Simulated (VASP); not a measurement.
# SnO2: single point with LDA

SnO2:

```
Sn O
1.0
     1.61709    0.93363    4.80059
    -1.61709    0.93363    4.80059
     0.00000   -1.86726    4.80059
Sn O
1 2
Cartesian
  0.0000 0.0000 7.2009
  0.0000 0.0000 3.4157
  0.0000 0.0000 10.9861
```

- Program: VASP 6.6.1
- Task: single point
- Functional: LDA
- Potentials or basis: VASP PAW LDA potentials, release 64 (Sn_d, O)
- Cutoff: 600 eV
- k mesh: 8 × 8 × 8
- Occupations: gaussian, width 0.01 eV
- Spin: no spin polarisation
- Dipole correction: no
- Further INCAR settings: ALGO = Normal; EDIFF = 1e-06; NBANDS = 20

| Quantity | Value |
| --- | --- |
| Pressure | -8.6 GPa |
| Largest force | 0.619 eV/Å |
| Band gap on the k mesh | 1.77 eV (least direct gap 1.90 eV) |

Forces in eV/Å, atoms in the order of the input:
```
Sn   0.000  0.000  0.000
O    0.000  0.000 -0.619
O    0.000  0.000  0.619
```

Stress tensor (GPa, compression positive):
```
-9.27  0.00  0.00
 0.00 -9.27  0.00
 0.00  0.00 -7.31
```

Levels at points of the mesh, in eV from the valence-band top:
| k point | band 11 | band 12 | band 13 | band 14 | band 15 | band 16 |
| --- | --- | --- | --- | --- | --- | --- |
| (0.00, 0.00, 0.00) | -0.90 | -0.90 | -0.12 | 1.77 | 5.50 | 10.75 |
| (0.50, 0.00, 0.00) | -1.48 | -0.61 | -0.57 | 5.14 | 7.50 | 9.77 |
| (0.50, 0.50, 0.00) | -1.14 | -0.47 | -0.02 | 4.86 | 6.68 | 10.47 |
| (0.50, 0.50, 0.50) | -1.32 | -0.85 | -0.85 | 3.06 | 5.46 | 10.92 |

It took 3.8 min on 1 thread of Intel(R) Xeon(R) Processor (Emerald Rapids) (shared host), peak memory 0.24 GiB.

Caveat: the cell stands under tension; spin-orbit coupling is left out, which moves the levels of the heavy elements. A k mesh can miss the band edges.
